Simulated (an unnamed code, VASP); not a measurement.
## Two plane-wave programs on PbO2

```xyz
6
Lattice="-2.1139 2.1139 5.3718 2.1139 -2.1139 5.3718 2.1139 2.1139 -5.3718" Properties=species:S:1:pos:R:3 pbc="T T T"
Pb    0.0000    0.0000    0.0000
Pb    0.0000    2.1139    2.6859
O     0.0000    0.0000    8.5729
O     0.0000    0.0000    2.1706
O     0.0000    2.1139    4.8565
O     0.0000    2.1139    0.5152
```

Alike in both runs: functional r2SCAN; k mesh 12 × 12 × 12; occupations gaussian, width 0.1 eV; no spin polarisation.

The unnamed code relaxed the structure, and its values are those at the end. VASP's run is a single point on that final structure, the one shown.

|  | VASP | unnamed code |
| --- | --- | --- |
| version | VASP 6.6.1 | unnamed code |
| potentials or method | VASP PAW PBE potentials, release 64 (Pb_d, O) | scalar-relativistic, plane waves, PAW |
| plane-wave cutoff (eV) | 520 | 500 |
| valence electrons in the cell | 52 | 52 |

The unnamed code gave:

```
pressure (GPa)                     : 0.0
rms of the force components (eV/Å) : 0.002
```

Problem. Which values does VASP return?

Solution. Pressure (GPa): 0.9; rms of the force components (eV/Å): 0.020.

VASP's potentials were made for PBE, not for r2SCAN. The functional is the same, so the differences come from potentials, cutoffs and numerics.

Neither program's run includes spin-orbit coupling.

Time and hardware:

|  | unnamed code | VASP |
| --- | --- | --- |
| wall time | 124 s | not given |
| run on | 2 threads | 1 core |
| processor | Intel Xeon Platinum 8488C (Sapphire Rapids) | virtual AMD Turin |
| launch command | `dft run input.yaml --threads 2 --pin off --max-ram 5120MiB --backend cpu --events-out ev --progress --plain --runs-dir out` | `mpirun -np 1 vasp_std > vasp.out` |

Each run was timed once on a host shared with other jobs, which can slow it. The unnamed code's time covers its whole relaxation, of 5 steps. The unnamed code was a development build. These times show the scale of the cost.
